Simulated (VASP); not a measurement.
# Zn2PtO3 (P-3m1) in VASP: single point with PBE

Aim: the single point of Zn2PtO3 with PBE.

Program: VASP 6.6.1. These are calculated values, not measurements. Logs are shortened: lines on timing, memory, paths and dates and some standing lists are left out, and cuts for length are marked.

## 1. The cell of the first run

It takes space group P-3m1 (No. 164, trigonal). Conventional cell: a = 3.107 Å, b = 3.107 Å, c = 7.880 Å, α = 90.00°, β = 90.00°, γ = 120.00°. Zn (site symmetry 3m) has 6 O at 2.17 to 2.18 Å within 2.9 Å. Pt (site symmetry -3m) has 6 O at 2.32 Å and 6 Pt at 3.11 Å and 6 Zn at 3.24 Å within 3.3 Å. O (site symmetry 3m) has 3 Zn at 2.17 Å and 3 Pt at 2.32 Å within 2.9 Å. O (site symmetry -3m) has 6 Zn at 2.18 Å within 2.9 Å.

The cell was generated, and may not be a known phase.

## 2. Single point, PBE

File INCAR:

```
PREC = Accurate
ENCUT = 600
EDIFF = 1E-6
ISMEAR = 0
SIGMA = 0.15
LREAL = F
LASPH = T
NELM = 120
ALGO = Normal
ISIF = 2
LWAVE = F
LCHARG = F
GGA = PE
NBANDS = 35
GGA_COMPAT = F
```

File KPOINTS:

```
regular mesh
0
Gamma
  4 4 2
```

File POSCAR:

```
Zn2PtO3
1.0
    3.1071008841      0.0000000030      0.0000000000
   -1.5535504446      2.6908282963      0.0000000000
    0.0000000000      0.0000000000      7.8804711763
Zn Pt O
2 1 3
Direct
    0.3333333333      0.6666666667      0.6572734075
    0.6666666667      0.3333333333      0.3427265925
    0.0000000000      0.0000000000      0.0000000000
    0.3333333333      0.6666666667      0.1867321067
    0.6666666667      0.3333333333      0.8132678933
    0.0000000000      0.0000000000      0.5000000000
```

Potentials or basis: VASP PAW PBE potentials, release 64 (Zn, Pt, O).

Started as:

```console
> cat potpaw_PBE.64/Zn/POTCAR potpaw_PBE.64/Pt/POTCAR potpaw_PBE.64/O/POTCAR > POTCAR
> mpirun -np 1 vasp_std > vasp.out
```

OUTCAR:

```text
PREC = Accurate
   ENCUT = 600
   EDIFF = 1E-6
   ISMEAR = 0
   LREAL = F
   LASPH = T
   NELM = 120
   ISIF = 2
   GGA = PE

 ion  position               nearest neighbor table
   1  0.333  0.667  0.657-   5 2.17   5 2.17   5 2.17   6 2.18   6 2.18   6 2.18   3 3.24   3 3.24
                             3 3.24
   2  0.667  0.333  0.343-   4 2.17   4 2.17   4 2.17   6 2.18   6 2.18   6 2.18   3 3.24   3 3.24
                             3 3.24
   3  0.000  0.000  0.000-   4 2.32   5 2.32   5 2.32   4 2.32   5 2.32   4 2.32   1 3.24   2 3.24
                             1 3.24   2 3.24   2 3.24   1 3.24
   4  0.333  0.667  0.187-   2 2.17   2 2.17   2 2.17   3 2.32   3 2.32   3 2.32
   5  0.667  0.333  0.813-   1 2.17   1 2.17   1 2.17   3 2.32   3 2.32   3 2.32
   6  0.000  0.000  0.500-   1 2.18   2 2.18   2 2.18   1 2.18   2 2.18   1 2.18

  LATTYP: Found a hexagonal cell.
 ALAT       =     3.1071008841
 C/A-ratio  =     2.5362778584

  Lattice vectors:

 A1 = (   3.1071008841,   0.0000000030,   0.0000000000)
 A2 = (  -1.5535504446,   2.6908282963,   0.0000000000)
 A3 = (   0.0000000000,   0.0000000000,   7.8804711763)

Analysis of symmetry for initial positions (statically):
=====================================================================
 Subroutine PRICEL returns:
 Original cell was already a primitive cell.

 Routine SETGRP: Setting up the symmetry group for a
 hexagonal supercell.

 Subroutine GETGRP returns: Found 12 space group operations
 (whereof 12 operations were pure point group operations)
 out of a pool of 24 trial point group operations.

The static configuration has the point symmetry D_3d.

Analysis of symmetry for dynamics (positions and initial velocities):
=====================================================================
 Subroutine PRICEL returns:
 Original cell was already a primitive cell.

 Routine SETGRP: Setting up the symmetry group for a
 hexagonal supercell.

 Subroutine GETGRP returns: Found 12 space group operations
 (whereof 12 operations were pure point group operations)
 out of a pool of 24 trial point group operations.

The dynamic configuration has the point symmetry D_3d.

 Subroutine INISYM returns: Found 12 space group operations
 (whereof 12 operations are pure point group operations),
 and found     1 'primitive' translations

----------------------------------------------------------------------------------------

                                     Primitive cell

  volume of cell :      65.8861

  direct lattice vectors                    reciprocal lattice vectors
     3.107100884  0.000000003  0.000000000     0.321843428  0.185816390  0.000000000
    -1.553550445  2.690828296  0.000000000    -0.000000000  0.371632780  0.000000000
     0.000000000  0.000000000  7.880471176     0.000000000  0.000000000  0.126895966

  length of vectors
     3.107100884  3.107100884  7.880471176     0.371632780  0.371632780  0.126895966

  position of ions in fractional coordinates (direct lattice)
     0.333333333  0.666666667  0.657273407
     0.666666667  0.333333333  0.342726593
     0.000000000  0.000000000  0.000000000
     0.333333333  0.666666667  0.186732107
     0.666666667  0.333333333  0.813267893
     0.000000000  0.000000000  0.500000000

  ion indices of the primitive-cell ions
   primitive index   ion index
                 1           1
                 2           2
                 3           3
                 4           4
                 5           5
                 6           6

----------------------------------------------------------------------------------------

 KPOINTS: regular mesh

Automatic generation of k-mesh.
 Grid dimensions read from file:
 generate k-points for:    4    4    2

 Generating k-lattice:

  Cartesian coordinates                     Fractional coordinates (reciprocal lattice)
     0.080460857  0.046454098  0.000000000     0.250000000  0.000000000  0.000000000
    -0.000000000  0.092908195  0.000000000     0.000000000  0.250000000  0.000000000
     0.000000000  0.000000000  0.063447983     0.000000000  0.000000000  0.500000000

  Length of vectors
     0.092908195  0.092908195  0.063447983

  Shift w.r.t. Gamma in fractional coordinates (k-lattice)
     0.000000000  0.000000000  0.000000000

 Subroutine IBZKPT returns following result:
 ===========================================

 Found      8 irreducible k-points:

 Following reciprocal coordinates:
            Coordinates               Weight
  0.000000  0.000000  0.000000      1.000000
  0.250000  0.000000  0.000000      6.000000
  0.500000  0.000000  0.000000      3.000000
  0.250000  0.250000  0.000000      6.000000
  0.000000  0.000000  0.500000      1.000000
  0.250000  0.000000  0.500000      6.000000
  0.500000  0.000000  0.500000      3.000000
  0.250000  0.250000  0.500000      6.000000
   k-points           NKPTS =      8   k-points in BZ     NKDIM =      8   number of bands    NBANDS=     35
   number of dos      NEDOS =    301   number of ions     NIONS =      6
   total plane-waves  NPLWV =  50176
   dimension x,y,z NGX =    28 NGY =   28 NGZ =   64
   dimension x,y,z NGXF=    56 NGYF=   56 NGZF=  128
   ions per type =               2   1   3
   NGX,Y,Z   is equivalent  to a cutoff of  14.98, 14.98, 13.50 a.u.
   NGXF,Y,Z  is equivalent  to a cutoff of  29.96, 29.96, 27.00 a.u.
 SYSTEM =  unknown system
   PREC   = accura    normal or accurate (medium, high low for compatibility)
   ISTART =      0    job   : 0-new  1-cont  2-samecut
   ICHARG =      2    charge: 1-file 2-atom 10-const
   ISPIN  =      1    spin polarized calculation?
   LNONCOLLINEAR =      F non collinear calculations
   LSORBIT =      F    spin-orbit coupling
   LASPH  =      T    aspherical Exc in radial PAW
   ENCUT  =  600.0 eV  44.10 Ry    6.64 a.u.   6.21  6.21 15.74*2*pi/ulx,y,z
   NELM   =    120;   NELMIN=  2; NELMDL= -5     # of ELM steps
   EDIFF  = 0.1E-05   stopping-criterion for ELM
   LREAL  =      F    real-space projection
   EDIFFG = 0.1E-04   stopping-criterion for IOM
   NSW    =      0    number of steps for IOM
   IBRION =     -1    ionic relax: 0-MD 1-quasi-New 2-CG
   NFREE  =      0    steps in history (QN), initial steepest desc. (CG)
   ISIF   =      2    stress and relaxation
   ISYM   =      2    0-nonsym 1-usesym 2-fastsym
   POTIM  = 0.5000    time-step for ionic-motion
   TEBEG  =    0.0;   TEEND  =   0.0 temperature during run
   PSTRESS=    0.0 pullay stress
   NELECT =      52.0000    total number of electrons
   NUPDOWN=      -1.0000    fix difference up-down
   EMIN   =  10.00;   EMAX   =-10.00  energy-range for DOS
   EFERMI =   0.00;   METHOD = LEGACY
   ISMEAR =     0;   SIGMA  =   0.15  broadening in eV -4-tet -1-fermi 0-gaus
   EFERMI_NEDOS =   21; number of points for ismear=-14 and -15
   IALGO  =     38    algorithm
   IMIX   =      4    mixing-type and parameters
     AMIX     =   0.40;   BMIX     =  1.00
     AMIX_MAG =   1.60;   BMIX_MAG =  1.00
  volume/ion in A,a.u.               =      10.98        74.10
  Fermi-wavevector in a.u.,A,eV,Ry     =   1.512904  2.858974 31.142092  2.288879
  Thomas-Fermi vector in A             =   2.622766
   LORBIT       =      0    0 simple, 1 ext, 2 COOP (PROOUT), +10 PAW based schemes
   GGA     = PE    functional components
   LHFCALC =     F    Hartree Fock is set to
   AEXX    =    0.0000 exact exchange contribution
   IVDW    =     0    specifies the selected vdW correction
   LEPSILON=     F    determine dielectric tensor
   LRPA    =     F    only Hartree local field effects (RPA)
 non-spin polarized calculation
 Gauss-broadening in eV      SIGMA  =   0.15
  energy-cutoff  :      600.00
  volume of cell :       65.89
 maximum number of plane-waves:      2228
 NGX is ok and might be reduce to    28

 number of electron      52.0000002 magnetization

 Free energy of the ion-electron system (eV)
  ---------------------------------------------------
  ext. energy  EPLUGINS =         0.00000000
  ---------------------------------------------------
  free energy    TOTEN  =       -26.64190802 eV

  energy without entropy =      -26.59853310  energy(sigma->0) =      -26.62022056

 E-fermi :   5.4916     XC(G=0): -12.1668

 val. band max:        5.4284544407   @ k =   0.0000   0.0000   0.5000
 cond. band min:       5.5354334566   @ k =   0.2500   0.0000   0.5000
 fundamental gap:      0.1069790159
 Fermi energy:         5.4915532723

 k-point     1 :       0.0000    0.0000    0.0000
  band No.  band energies     occupation
      1     -14.4458      2.00000
      2     -13.8226      2.00000
      3     -13.4910      2.00000
      4      -2.5141      2.00000
      5      -2.3625      2.00000
      6      -1.7402      2.00000
[... 27 lines left out ...]
     34      17.0701      0.00000
     35      18.5479      0.00000

 k-point     2 :       0.2500    0.0000    0.0000
  band No.  band energies     occupation
      1     -13.9843      2.00000
      2     -13.6451      2.00000
      3     -13.2814      2.00000
      4      -2.3919      2.00000
      5      -2.1060      2.00000
      6      -1.6747      2.00000
[... 27 lines left out ...]
     34      15.7050      0.00000
     35      16.4037      0.00000

 k-point     3 :       0.5000    0.0000    0.0000
  band No.  band energies     occupation
      1     -13.5129      2.00000
      2     -13.3655      2.00000
      3     -13.1041      2.00000
      4      -2.7405      2.00000
      5      -2.4782      2.00000
      6      -1.7479      2.00000
[... 27 lines left out ...]
     34      15.1534      0.00000
     35      15.1948      0.00000
[... 115 lines left out ...]
 k-point     7 :       0.5000    0.0000    0.5000
  band No.  band energies     occupation
      1     -13.5112      2.00000
      2     -13.3696      2.00000
      3     -13.1014      2.00000
      4      -3.0958      2.00000
      5      -1.8108      2.00000
      6      -1.7757      2.00000
[... 27 lines left out ...]
     34      14.6764      0.00000
     35      15.6745      0.00000

 k-point     8 :       0.2500    0.2500    0.5000
  band No.  band energies     occupation
      1     -13.4750      2.00000
      2     -13.4357      2.00000
      3     -13.0817      2.00000
      4      -2.3336      2.00000
      5      -2.2262      2.00000
      6      -1.6905      2.00000
[... 27 lines left out ...]
     34      14.1580      0.00000
     35      15.0662      0.00000

------------------------ aborting loop because EDIFF is reached ----------------------------------------

  FORCE on cell =-STRESS in cart. coord.  units (eV):
  Direction    XX          YY          ZZ          XY          YZ          ZX
  --------------------------------------------------------------------------------------
  -------------------------------------------------------------------------------------
  Total        0.0707893      0.0707893      0.0927677      0.0000000      0.0000000     -0.0000000
  in kB        1.7214121      1.7214121      2.2558699      0.0000000      0.0000000     -0.0000000
  external PRESSURE =       1.8995647 kB  Pullay stress =       0.0000000 kB

 VOLUME and BASIS-vectors are now :
 -----------------------------------------------------------------------------
  energy-cutoff  :      600.00
  volume of cell :       65.89
      direct lattice vectors                 reciprocal lattice vectors
     3.107100884  0.000000003  0.000000000     0.321843428  0.185816390  0.000000000
    -1.553550445  2.690828296  0.000000000    -0.000000000  0.371632780  0.000000000
     0.000000000  0.000000000  7.880471176     0.000000000  0.000000000  0.126895966

 POSITION                                       TOTAL-FORCE (eV/Angst)
 -----------------------------------------------------------------------------------
     -0.00000      1.79389      5.17962         0.000000     -0.000000     -0.005534
      1.55355      0.89694      2.70085        -0.000000      0.000000      0.005534
      0.00000      0.00000      0.00000         0.000000      0.000000      0.000000
     -0.00000      1.79389      1.47154        -0.000000      0.000000     -0.033990
      1.55355      0.89694      6.40893         0.000000     -0.000000      0.033990
      0.00000      0.00000      3.94024         0.000000      0.000000      0.000000
 -----------------------------------------------------------------------------------
    total drift:                                0.000000      0.000000     -0.000000

  FREE ENERGIE OF THE ION-ELECTRON SYSTEM (eV)
  ---------------------------------------------------
  free  energy   TOTEN  =       -26.6419080174 eV

  energy  without entropy=      -26.5985331044  energy(sigma->0) =      -26.62022056
```

Run time: 33 s. Hardware: 1 thread of Intel Xeon (Emerald Rapids), shared host; peak memory 0.22 GiB.

What came out:

| Quantity | Value |
| --- | --- |
| Free energy | -26.6419 eV |
| Pressure | 0.2 GPa |
| Largest force | 0.034 eV/Å |
| Band gap on the k mesh | zero (bands 26 and 27 overlap by 0.40 eV) |

Forces on the atoms (eV/Å):
```
Zn   0.000  0.000 -0.006
Zn   0.000  0.000  0.006
Pt   0.000  0.000  0.000
O    0.000  0.000 -0.034
O    0.000  0.000  0.034
O    0.000  0.000  0.000
```

Levels at points of the mesh, in eV from the Fermi level:
```tsv
k point	band 22	band 23	band 24	band 25	band 26	band 27	band 28	band 29	band 30	band 31
(0.00, 0.00, 0.00)	-2.27	-2.27	-2.12	-2.12	-1.30	-0.10	-0.10	2.45	3.00	7.60
(0.50, 0.00, 0.00)	-2.73	-2.32	-0.87	-0.85	0.11	0.19	2.70	4.59	4.96	6.22
(0.00, 0.00, 0.50)	-2.35	-2.35	-2.26	-2.26	-0.06	-0.06	0.35	0.59	3.81	6.40
(0.50, 0.00, 0.50)	-3.15	-2.81	-0.87	-0.76	0.29	0.49	3.36	3.72	4.04	6.78
```

Caveat: the k points lie up to 0.58 Å⁻¹ apart; spin-orbit coupling is left out, which moves the levels of the heavy elements.

The gap in the log of VASP goes by the Fermi energy; the results here count the filled bands.